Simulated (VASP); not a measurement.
# VSi2 (P6_422) in VASP: single point with PBEsol

Aim: the single point of VSi2 with PBEsol.

All numbers are computed with VASP 6.6.1; they aren't measurements. Logs are shortened: lines on timing, memory, paths and dates and some standing lists are left out, and cuts for length are marked.

**1. The cell of the first run**

It takes space group P6_422 (No. 181, hexagonal). The conventional cell has a = 4.682 Å, b = 4.682 Å, c = 6.486 Å, α = 90.00°, β = 90.00°, γ = 120.00°. V (site symmetry 222) has 10 Si at 2.56 to 2.74 Å and 4 V at 3.19 Å within 3.4 Å. Within 3.3 Å of Si (site symmetry 2) lie 9 Si at 2.53 to 3.23 Å and 5 V at 2.56 to 2.74 Å.

**2. Single point, PBEsol (13.68 Å³/atom)**

File INCAR:

```
SYSTEM = VSi2
PREC = Accurate ; ENCUT = 520
EDIFF = 1E-7 ; ISMEAR = 0
SIGMA = 0.1 ; LREAL = .FALSE.
LASPH = .TRUE. ; NELM = 100
ALGO = Normal ; ISIF = 2
LWAVE = .FALSE. ; LCHARG = .FALSE.
GGA = PS ; NBANDS = 42
```

File KPOINTS:

```
Automatic mesh
0
G
  12 12 6
  0 0 0
```

File POSCAR:

```
VSi2
1.0
    4.6823822888      0.0000000000      0.0000000000
   -2.3411911444      4.0550620123      0.0000000000
    0.0000000000      0.0000000000      6.4861474038
V Si
3 6
Direct
    0.5000000000      0.0000000000      0.0000000000
    0.5000000000      0.5000000000      0.6666666667
    0.0000000000      0.5000000000      0.3333333333
    0.1626554278      0.3253108556      0.0000000000
    0.8373445722      0.1626554278      0.6666666667
    0.6746891444      0.8373445722      0.3333333333
    0.8373445722      0.6746891444      0.0000000000
    0.1626554278      0.8373445722      0.6666666667
    0.3253108556      0.1626554278      0.3333333333
```

Potentials or basis: VASP PAW PBE potentials, release 64 (V_sv, Si).

On the command line:

```bash
> cat potpaw_PBE.64/V_sv/POTCAR potpaw_PBE.64/Si/POTCAR > POTCAR
> mpirun -np 1 vasp_std > vasp.out
```

OUTCAR:

```text
SYSTEM = VSi2
   PREC = Accurate
   ENCUT = 520
   EDIFF = 1E-7
   ISMEAR = 0
   LREAL = .FALSE.
   LASPH = .TRUE.
   NELM = 100
   ISIF = 2
   GGA = PS

 ion  position               nearest neighbor table
   1  0.500  0.000  0.000-   6 2.56   9 2.56   8 2.56   5 2.56   4 2.69   7 2.69   7 2.69   4 2.69
                             4 2.74   7 2.74
   2  0.500  0.500  0.667-   4 2.56   7 2.56   6 2.56   9 2.56   5 2.69   8 2.69   8 2.69   5 2.69
                             8 2.74   5 2.74
   3  0.000  0.500  0.333-   4 2.56   7 2.56   5 2.56   8 2.56   9 2.69   6 2.69   9 2.69   6 2.69
                             6 2.74   9 2.74
   4  0.163  0.325  0.000-   5 2.53   9 2.53   3 2.56   2 2.56   7 2.64   1 2.69   1 2.69   1 2.74
                             7 2.74   7 2.74   8 3.15   6 3.15
   5  0.837  0.163  0.667-   4 2.53   6 2.53   1 2.56   3 2.56   8 2.64   2 2.69   2 2.69   2 2.74
                             8 2.74   8 2.74   7 3.15   9 3.15
   6  0.675  0.837  0.333-   7 2.53   5 2.53   1 2.56   2 2.56   9 2.64   3 2.69   3 2.69   3 2.74
                             9 2.74   9 2.74   4 3.15   8 3.15
   7  0.837  0.675  0.000-   8 2.53   6 2.53   3 2.56   2 2.56   4 2.64   1 2.69   1 2.69   1 2.74
                             4 2.74   4 2.74   5 3.15   9 3.15
   8  0.163  0.837  0.667-   7 2.53   9 2.53   1 2.56   3 2.56   5 2.64   2 2.69   2 2.69   2 2.74
                             5 2.74   5 2.74   4 3.15   6 3.15
   9  0.325  0.163  0.333-   4 2.53   8 2.53   1 2.56   2 2.56   6 2.64   3 2.69   3 2.69   3 2.74
                             6 2.74   6 2.74   7 3.15   5 3.15

  LATTYP: Found a hexagonal cell.
 ALAT       =     4.6823822888
 C/A-ratio  =     1.3852238036

  Lattice vectors:

 A1 = (   4.6823822888,   0.0000000000,   0.0000000000)
 A2 = (  -2.3411911444,   4.0550620123,   0.0000000000)
 A3 = (   0.0000000000,   0.0000000000,   6.4861474038)

Analysis of symmetry for initial positions (statically):
=====================================================================
 Subroutine PRICEL returns:
 Original cell was already a primitive cell.

 Routine SETGRP: Setting up the symmetry group for a
 hexagonal supercell.

 Subroutine GETGRP returns: Found 12 space group operations
 (whereof  4 operations were pure point group operations)
 out of a pool of 24 trial point group operations.

The static configuration has the point symmetry D_2 .
 The point group associated with its full space group is D_6 .

Analysis of symmetry for dynamics (positions and initial velocities):
=====================================================================
 Subroutine PRICEL returns:
 Original cell was already a primitive cell.

 Routine SETGRP: Setting up the symmetry group for a
 hexagonal supercell.

 Subroutine GETGRP returns: Found 12 space group operations
 (whereof  4 operations were pure point group operations)
 out of a pool of 24 trial point group operations.

The dynamic configuration has the point symmetry D_2 .
 The point group associated with its full space group is D_6 .

 Subroutine INISYM returns: Found 12 space group operations
 (whereof  4 operations are pure point group operations),
 and found     1 'primitive' translations

----------------------------------------------------------------------------------------

                                     Primitive cell

  volume of cell :     123.1548

  direct lattice vectors                    reciprocal lattice vectors
     4.682382289  0.000000000  0.000000000     0.213566501  0.123302677  0.000000000
    -2.341191144  4.055062012  0.000000000     0.000000000  0.246605353  0.000000000
     0.000000000  0.000000000  6.486147404     0.000000000  0.000000000  0.154174726

  length of vectors
     4.682382289  4.682382289  6.486147404     0.246605353  0.246605353  0.154174726

  position of ions in fractional coordinates (direct lattice)
     0.500000000  0.000000000  0.000000000
     0.500000000  0.500000000  0.666666667
     0.000000000  0.500000000  0.333333333
     0.162655428  0.325310856  0.000000000
     0.837344572  0.162655428  0.666666667
     0.674689144  0.837344572  0.333333333
     0.837344572  0.674689144  0.000000000
     0.162655428  0.837344572  0.666666667
     0.325310856  0.162655428  0.333333333

  ion indices of the primitive-cell ions
   primitive index   ion index
                 1           1
                 2           2
                 3           3
                 4           4
                 5           5
                 6           6
                 7           7
                 8           8
                 9           9

----------------------------------------------------------------------------------------

 KPOINTS: Automatic mesh

Automatic generation of k-mesh.
 Grid dimensions read from file:
 generate k-points for:   12   12    6

 Generating k-lattice:

  Cartesian coordinates                     Fractional coordinates (reciprocal lattice)
     0.017797208  0.010275223  0.000000000     0.083333333  0.000000000  0.000000000
     0.000000000  0.020550446  0.000000000     0.000000000  0.083333333  0.000000000
     0.000000000  0.000000000  0.025695788     0.000000000  0.000000000  0.166666667

  Length of vectors
     0.020550446  0.020550446  0.025695788

  Shift w.r.t. Gamma in fractional coordinates (k-lattice)
     0.000000000  0.000000000  0.000000000

 Subroutine IBZKPT returns following result:
 ===========================================

 Found     76 irreducible k-points:

 Following reciprocal coordinates:
            Coordinates               Weight
  0.000000  0.000000  0.000000      1.000000
  0.083333  0.000000  0.000000      6.000000
  0.166667  0.000000  0.000000      6.000000
  0.250000  0.000000  0.000000      6.000000
  0.333333  0.000000  0.000000      6.000000
  0.416667  0.000000  0.000000      6.000000
[... 16 lines left out ...]
  0.250000  0.000000  0.166667     12.000000
  0.333333  0.000000  0.166667     12.000000
 [... further k-points ...]
   k-points           NKPTS =     76   k-points in BZ     NKDIM =     76   number of bands    NBANDS=     42
   number of dos      NEDOS =    301   number of ions     NIONS =      9
   total plane-waves  NPLWV =  62208
   dimension x,y,z NGX =    36 NGY =   36 NGZ =   48
   dimension x,y,z NGXF=    72 NGYF=   72 NGZF=   96
   ions per type =               3   6
   NGX,Y,Z   is equivalent  to a cutoff of  12.78, 12.78, 12.30 a.u.
   NGXF,Y,Z  is equivalent  to a cutoff of  25.56, 25.56, 24.61 a.u.
 SYSTEM =  VSi2
   PREC   = accura    normal or accurate (medium, high low for compatibility)
   ISTART =      0    job   : 0-new  1-cont  2-samecut
   ICHARG =      2    charge: 1-file 2-atom 10-const
   ISPIN  =      1    spin polarized calculation?
   LNONCOLLINEAR =      F non collinear calculations
   LSORBIT =      F    spin-orbit coupling
   LASPH  =      T    aspherical Exc in radial PAW
   ENCUT  =  520.0 eV  38.22 Ry    6.18 a.u.   8.71  8.71 12.06*2*pi/ulx,y,z
   NELM   =    100;   NELMIN=  2; NELMDL= -5     # of ELM steps
   EDIFF  = 0.1E-06   stopping-criterion for ELM
   LREAL  =      F    real-space projection
   EDIFFG = 0.1E-05   stopping-criterion for IOM
   NSW    =      0    number of steps for IOM
   IBRION =     -1    ionic relax: 0-MD 1-quasi-New 2-CG
   NFREE  =      0    steps in history (QN), initial steepest desc. (CG)
   ISIF   =      2    stress and relaxation
   ISYM   =      2    0-nonsym 1-usesym 2-fastsym
   POTIM  = 0.5000    time-step for ionic-motion
   TEBEG  =    0.0;   TEEND  =   0.0 temperature during run
   PSTRESS=    0.0 pullay stress
   NELECT =      63.0000    total number of electrons
   NUPDOWN=      -1.0000    fix difference up-down
   EMIN   =  10.00;   EMAX   =-10.00  energy-range for DOS
   EFERMI =   0.00;   METHOD = LEGACY
   ISMEAR =     0;   SIGMA  =   0.10  broadening in eV -4-tet -1-fermi 0-gaus
   EFERMI_NEDOS =   21; number of points for ismear=-14 and -15
   IALGO  =     38    algorithm
   IMIX   =      4    mixing-type and parameters
     AMIX     =   0.40;   BMIX     =  1.00
     AMIX_MAG =   1.60;   BMIX_MAG =  1.00
  volume/ion in A,a.u.               =      13.68        92.34
  Fermi-wavevector in a.u.,A,eV,Ry     =   1.309296  2.474211 23.323881  1.714257
  Thomas-Fermi vector in A             =   2.439905
   LORBIT       =      0    0 simple, 1 ext, 2 COOP (PROOUT), +10 PAW based schemes
   GGA     = PS    functional components
   LHFCALC =     F    Hartree Fock is set to
   AEXX    =    0.0000 exact exchange contribution
   IVDW    =     0    specifies the selected vdW correction
   LEPSILON=     F    determine dielectric tensor
   LRPA    =     F    only Hartree local field effects (RPA)
 non-spin polarized calculation
 Gauss-broadening in eV      SIGMA  =   0.10
  energy-cutoff  :      520.00
  volume of cell :      123.15
 maximum number of plane-waves:      3342
 NGX is ok and might be reduce to    36

 number of electron      62.9999971 magnetization

 Free energy of the ion-electron system (eV)
  ---------------------------------------------------
  ext. energy  EPLUGINS =         0.00000000
  ---------------------------------------------------
  free energy    TOTEN  =       -68.19523502 eV

  energy without entropy =      -68.16109407  energy(sigma->0) =      -68.17816455

 E-fermi :  10.2462     XC(G=0): -11.9530

 val. band max:       10.2454146585   @ k =   0.3333   0.0833   0.3333
 cond. band min:      10.2465593141   @ k =   0.4167   0.1667   0.0000
 fundamental gap:      0.0011446555
 Fermi energy:        10.2462377942

 k-point     1 :       0.0000    0.0000    0.0000
  band No.  band energies     occupation
      1     -53.5964      2.00000
      2     -53.5852      2.00000
      3     -53.5852      2.00000
      4     -27.6337      2.00000
      5     -27.6337      2.00000
      6     -27.6267      2.00000
[... 34 lines left out ...]
     41      13.0130      0.00000
     42      13.0131      0.00000
[... 994 lines left out ...]
      2     -53.5882      2.00000
      3     -53.5847      2.00000
      4     -27.6471      2.00000
      5     -27.6371      2.00000
      6     -27.6068      2.00000
[... 34 lines left out ...]
     41      13.2050      0.00000
     42      13.4117      0.00000

 [... further k-points ...]

------------------------ aborting loop because EDIFF is reached ----------------------------------------

  FORCE on cell =-STRESS in cart. coord.  units (eV):
  Direction    XX          YY          ZZ          XY          YZ          ZX
  --------------------------------------------------------------------------------------
  -------------------------------------------------------------------------------------
  Total      -10.9380182    -10.9380182    -10.9011842      0.0000000      0.0000000      0.0000000
  in kB     -142.2977529   -142.2977529   -141.8185615      0.0000000      0.0000000      0.0000000
  external PRESSURE =    -142.1380224 kB  Pullay stress =       0.0000000 kB

 VOLUME and BASIS-vectors are now :
 -----------------------------------------------------------------------------
  energy-cutoff  :      520.00
  volume of cell :      123.15
      direct lattice vectors                 reciprocal lattice vectors
     4.682382289  0.000000000  0.000000000     0.213566501  0.123302677  0.000000000
    -2.341191144  4.055062012  0.000000000     0.000000000  0.246605353  0.000000000
     0.000000000  0.000000000  6.486147404     0.000000000  0.000000000  0.154174726

 POSITION                                       TOTAL-FORCE (eV/Angst)
 -----------------------------------------------------------------------------------
      2.34119      0.00000      0.00000        -0.000000     -0.000000      0.000000
      1.17060      2.02753      4.32410        -0.000000     -0.000000      0.000000
     -1.17060      2.02753      2.16205        -0.000000     -0.000000     -0.000000
     -0.00000      1.31916      0.00000         0.000000      0.001535     -0.000000
      3.53996      0.65958      4.32410        -0.001329      0.000768      0.000000
      1.19877      3.39548      2.16205        -0.001329     -0.000768      0.000000
      2.34119      2.73591      0.00000        -0.000000     -0.001535     -0.000000
     -1.19877      3.39548      4.32410         0.001329     -0.000768      0.000000
      1.14242      0.65958      2.16205         0.001329      0.000768      0.000000
 -----------------------------------------------------------------------------------
    total drift:                               -0.000000      0.000000      0.000001

  FREE ENERGIE OF THE ION-ELECTRON SYSTEM (eV)
  ---------------------------------------------------
  free  energy   TOTEN  =       -68.1952350205 eV

  energy  without entropy=      -68.1610940706  energy(sigma->0) =      -68.17816455
```

Run time: 3.8 min. Hardware: 1 thread of Intel Xeon 8481C, shared host; peak memory 0.43 GiB.

What came out:

```yaml
Free_energy: -68.1952 eV
Pressure: -14.2 GPa
Band_gap_on_the_k_mesh: zero (an odd number of electrons rules out a gap without spin polarisation)
```

Levels at points of the mesh, in eV from the Fermi level:
| k point | band 29 | band 30 | band 31 | band 32 | band 33 | band 34 | band 35 | band 36 |
| --- | --- | --- | --- | --- | --- | --- | --- | --- |
| (0.00, 0.00, 0.00) | -1.95 | -1.67 | -1.67 | -1.62 | 0.35 | 1.87 | 2.17 | 2.17 |
| (0.50, 0.00, 0.00) | -0.65 | -0.50 | -0.08 | 0.03 | 0.39 | 0.95 | 1.25 | 1.30 |
| (0.00, 0.00, 0.50) | -1.72 | -1.72 | -1.42 | 0.51 | 0.51 | 1.82 | 2.18 | 2.25 |
| (0.50, 0.00, 0.50) | -1.31 | -1.23 | -0.42 | -0.09 | 0.75 | 1.11 | 1.53 | 1.60 |

Caveat: the cell stands under tension; the PAW data sets were made with another functional, which shifts forces and pressure a little; an odd number of electrons without spin polarisation forces a metal; a magnetic or distorted state may lie lower.
